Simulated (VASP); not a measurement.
Set up this calculation in VASP 6.6.1, as the native input.

- Task: single point
- Functional: r2SCAN
- Potentials or basis: VASP PAW PBE potentials, release 64 (Hf_pv, O)
- Cutoff: 660 eV
- k mesh: 8 × 8 × 8
- Occupations: gaussian, width 0.02 eV
- Spin: no spin polarisation
- Dipole correction: no
- Further INCAR settings: ALGO = Normal; EDIFF = 1e-06; NBANDS = 18

Crystal: HfO2.

```
Hf O
1.0
     0.00000    2.52944    2.52944
     2.52944    0.00000    2.52944
     2.52944    2.52944    0.00000
Hf O
1 2
Direct
  0.00000 0.00000 0.00000
  0.75000 0.75000 0.75000
  0.25000 0.25000 0.25000
```

One way to write it, as run:

POSCAR

```
HfO2
1.0
    0.0000000000      2.5294413654      2.5294413654
    2.5294413654      0.0000000000      2.5294413654
    2.5294413654      2.5294413654      0.0000000000
Hf O
1 2
Direct
    0.0000000000      0.0000000000      0.0000000000
    0.7500000000      0.7500000000      0.7500000000
    0.2500000000      0.2500000000      0.2500000000
```

INCAR.step1

```
PREC = Accurate
ENCUT = 660
ISMEAR = 0
SIGMA = 0.02
LREAL = F
LASPH = T
NELM = 120
NBANDS = 18
GGA = PE
ALGO = Normal
EDIFF = 1E-5
LWAVE = T
LCHARG = F
GGA_COMPAT = F
```

INCAR.step2

```
PREC = Accurate
ENCUT = 660
EDIFF = 1E-6
ISMEAR = 0
SIGMA = 0.02
LREAL = F
LASPH = T
NELM = 120
ALGO = Normal
ISIF = 2
LWAVE = F
LCHARG = F
METAGGA = R2SCAN
LMIXTAU = T
NBANDS = 18
ISTART = 1
GGA_COMPAT = F
```

KPOINTS

```
Automatic mesh
0
Gamma
  8 8 8
```

Potentials or basis: VASP PAW PBE potentials, release 64 (Hf_pv, O).

Launch:

```sh
$ cat potpaw_PBE.64/Hf_pv/POTCAR potpaw_PBE.64/O/POTCAR > POTCAR
$ cp INCAR.step1 INCAR
$ mpirun -np 1 vasp_std > vasp.out
$ cp INCAR.step2 INCAR
$ mpirun -np 1 vasp_std > vasp.out
```

Results of the run:

- Pressure: -4.4 GPa
- Band gap on the k mesh: 4.32 eV

Caveat: the cell stands under tension; the PAW data sets were made with another functional, which shifts forces and pressure a little; spin-orbit coupling is left out, which moves the levels of the heavy elements.

It took 94 s on 1 thread of Intel Xeon 8481C (shared host), peak memory 0.18 GiB.
